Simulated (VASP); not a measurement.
A run of VASP 6.6.1 is set up as follows.

File INCAR:

```
SYSTEM = NaMn3
PREC = Accurate
ENCUT = 500
EDIFF = 1E-6
ISMEAR = -1
SIGMA = 0.15
LREAL = .FALSE.
LASPH = .TRUE.
NELM = 200
ALGO = Normal
ISIF = 2
LWAVE = .FALSE.
LCHARG = .FALSE.
ISPIN = 2
MAGMOM = 0 5 -5 5
LORBIT = 11
LMAXMIX = 4
GGA = PE
NBANDS = 35
GGA_COMPAT = .FALSE.
```

KPOINTS

```
Automatic mesh
0
Gamma
  2 2 2
  0.5 0.5 0.5
```

Contents of POSCAR:

```
NaMn3
1.0
    3.8138220000      0.0762870000     -0.0042720000
    0.0762870000      3.6778260000     -0.0796330000
   -0.0042720000     -0.0796330000      3.8573110000
Na Mn
1 3
Direct
    0.0346500000      0.2674850000      0.2428130000
   -0.0278690000      0.7574370000      0.6728940000
    0.5066210000      0.2588310000      0.6916350000
    0.4635480000      0.7336980000      0.1836370000
```

Potentials or basis: VASP PAW PBE potentials, release 64 (Na_pv, Mn_pv).

Launch:

```bash
$ cat potpaw_PBE.64/Na_pv/POTCAR potpaw_PBE.64/Mn_pv/POTCAR > POTCAR
$ mpirun -np 1 vasp_std > vasp.out
```

Q: Estimate the largest force.

A: 2.494 eV/Å.

Q: Estimate the site moments.

A: Na -0.01; Mn +2.35, -2.77, +2.42 μB.

Q: What does it give for the net moment?

A: 1.95 μB per cell.

Q: Estimate the pressure.

A: 6.3 GPa.

Forces on the atoms (eV/Å):
```
Na  -1.487 -0.759 -1.853
Mn  -0.162  0.347  1.489
Mn   0.093 -0.021  0.680
Mn   1.555  0.432 -0.316
```

Caveat: the k points lie up to 0.86 Å⁻¹ apart, too coarse for converged energies, forces and pressures; forces of over 1 eV/Å act on the atoms, so gaps and moduli don't describe the material at rest.

Time and hardware: the PBE single point behind this (4 atoms in its input) took 27 s of wall time on one MPI rank of Intel Xeon (Emerald Rapids). The host was shared with other jobs.
